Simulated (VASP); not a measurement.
Set up this calculation in VASP 6.6.1, as the native input.

```yaml
Task: electric field gradients
Functional: PBE
Potentials_or_basis: VASP PAW PBE potentials, release 64 (Ag, O)
Cutoff: 520 eV
k_mesh: 6 × 6 × 6
Occupations: fermi-dirac, width 0.05 eV
Spin: no spin polarisation
Dipole_correction: no
Further_INCAR_settings: ALGO = Normal; EDIFF = 1e-08; NBANDS = 37
```

The structure of Ag2O lies in POSCAR:

```
Ag2O
1.0
    4.7306100000      0.0000000000      0.0000000000
    0.0000000000      4.7306100000      0.0000000000
    0.0000000000      0.0000000000      4.7306100000
Ag O
4 2
Direct
    0.7500000000      0.7500000000      0.7500000000
    0.7500000000      0.2500000000      0.2500000000
    0.2500000000      0.2500000000      0.7500000000
    0.2500000000      0.7500000000      0.2500000000
    0.0000000000      0.0000000000      0.0000000000
    0.5000000000      0.5000000000      0.5000000000
```

The input as run:

INCAR

```
PREC = Accurate ; ENCUT = 520
EDIFF = 1E-8 ; ISMEAR = -1
SIGMA = 0.05 ; LREAL = F
LASPH = T ; NELM = 120
ALGO = Normal ; ISIF = 2
LWAVE = F ; LCHARG = F
GGA = PE ; LEFG = T
NBANDS = 37 ; GGA_COMPAT = F
```

KPOINTS

```
Automatic mesh
0
Gamma
  6 6 6
```

Potentials or basis: VASP PAW PBE potentials, release 64 (Ag, O).

Command:

```console
$ cat potpaw_PBE.64/Ag/POTCAR potpaw_PBE.64/O/POTCAR > POTCAR
$ mpirun -np 1 vasp_std > vasp.out
```

Results of the run:

The pressure is 4.0 GPa. The band gap on the k mesh is 0.02 eV and the largest electric field gradient by atom is Ag -177.9; O -0.0 V/Å².

Caveat: the cell stands under pressure; the smearing spreads over this small gap; semilocal functionals underestimate gaps, and a narrow one can read as zero; without QUAD_EFG the Cq values of the log hold for a quadrupole moment of 1 mb, not for the nuclei.

Run time: 72 s on 1 thread of Intel Xeon 8259CL, with other jobs on the host, peak memory 0.23 GiB.
